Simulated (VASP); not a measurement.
A run of VASP 6.6.1 is set up as follows.

File INCAR:

```
SYSTEM = Li8OF6
PREC = Accurate ; ENCUT = 650
EDIFF = 1E-6 ; ISMEAR = -1
SIGMA = 0.05 ; LREAL = .FALSE.
LASPH = .TRUE. ; NELM = 200
ALGO = Normal ; ISIF = 2
LWAVE = .FALSE. ; LCHARG = .TRUE.
ISPIN = 2 ; MAGMOM = 0 0 0 0 0 0 0.429 0.429 0.429 0.429 0.429 0.429 0 0 0.429
LORBIT = 11 ; GGA = PS
LELF = .TRUE. ; LVHAR = .TRUE.
NBANDS = 53 ; NELECT = 75.0
ISYM = 0 ; GGA_COMPAT = .FALSE.
```

Contents of KPOINTS:

```
Automatic mesh
0
Gamma
  1 1 1
  0.25 0.25 0.25
```

Contents of POSCAR:

```
Li8OF6
1.0
    8.0151850000      0.0000000000      0.0000000000
    0.0000000000      4.0075920000      0.0000000000
    0.0000000000      0.0000000000      4.0075920000
F O Li
6 1 8
Direct
    0.7517700000      0.0043970000      0.9991780000
    0.9996980000      0.4957990000      0.9909640000
    0.9989240000      0.9993840000      0.4973580000
    0.5025570000      0.0025090000      0.5001870000
    0.2512310000      0.4981430000      0.5031780000
    0.7499920000      0.4977960000      0.5037120000
    0.5074070000      0.5013400000      0.9993700000
    0.9968740000      0.9989260000      0.0072830000
    0.5012040000      0.0023880000      0.9944280000
    0.2464810000      0.4968450000      0.9968150000
    0.7477770000      0.4997400000      0.0009270000
    0.2460720000      0.9964130000      0.4986850000
    0.7498140000      0.9944930000      0.4966130000
    0.0024160000      0.5040380000      0.4990060000
    0.4995230000      0.5090200000      0.5009810000
```

Potentials or basis: VASP PAW PBE potentials, release 64 (F, O, Li_sv).

The run is started by

```bash
$ cat potpaw_PBE.64/F/POTCAR potpaw_PBE.64/O/POTCAR potpaw_PBE.64/Li_sv/POTCAR > POTCAR
$ mpirun -np 1 vasp_std > vasp.out
```

Q: Estimate the site moments.

A: F +0.02, +0.00 (each value once); O +0.01; Li +0.04, +0.01, +0.02 (each value once) μB.

Q: What does it give for the largest force?

A: 1.010 eV/Å.

Q: Predict the net moment.

A: 0.99 μB per cell.

Forces in eV/Å, atoms in the order of the input:
```
F   -0.270  0.009 -0.044
F   -0.263 -0.036 -0.037
F   -0.276  0.044  0.086
F    0.552 -0.032 -0.024
F   -0.267  0.017 -0.062
F   -0.169 -0.023  0.016
O    0.408  0.048  0.027
Li   0.783  0.025 -0.113
Li  -0.647  0.005  0.075
Li   1.009  0.017  0.036
Li  -0.910 -0.026 -0.034
Li   0.293  0.046  0.008
Li  -0.356  0.087  0.044
Li   0.410 -0.067  0.051
Li  -0.298 -0.114 -0.029
```

Caveat: the k points lie up to 0.78 Å⁻¹ apart; the cell carries a net charge on a neutralising background, which shifts energy and pressure; the PAW data sets were made with another functional, which shifts forces and pressure a little.

The PBEsol single point behind this (15 atoms in its input) took 2.2 min on one MPI rank of AMD EPYC (Zen 3). The host was shared with other jobs.
